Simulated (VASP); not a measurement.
In: electric field gradients with r2SCAN

Crystal: In.

```
In
1.0
     0.00000    2.39561    2.39561
     2.39561    0.00000    2.39561
     2.39561    2.39561    0.00000
In
1
Direct
  0.00000 0.00000 0.00000
```

```
Program                : VASP 6.6.1
Task                   : electric field gradients
Functional             : r2SCAN
Potentials or basis    : VASP PAW PBE potentials, release 64 (In_d)
Cutoff                 : 520 eV
k mesh                 : 15 × 15 × 15
Occupations            : fermi-dirac, width 0.05 eV
Spin                   : no spin polarisation
Dipole correction      : no
Further INCAR settings : ALGO = Normal; EDIFF = 1e-08; NBANDS = 12
```

| Item | Value |
| --- | --- |
| Pressure | -1.7 GPa |

Levels at points of the mesh, in eV from the Fermi level:
```csv
k point,band 4,band 5,band 6,band 7,band 8,band 9
"(0.00, 0.00, 0.00)",-15.00,-15.00,-9.66,10.76,10.76,10.76
```

Wall time 96 s on 1 thread of Intel(R) Xeon(R) 6975P-C (Granite Rapids) (shared host), peak memory 0.18 GiB.

Caveat: without QUAD_EFG the Cq values of the log hold for a quadrupole moment of 1 mb, not for the nuclei; the PAW data sets were made with another functional, which shifts forces and pressure a little; spin-orbit coupling is left out, which moves the levels of the heavy elements.
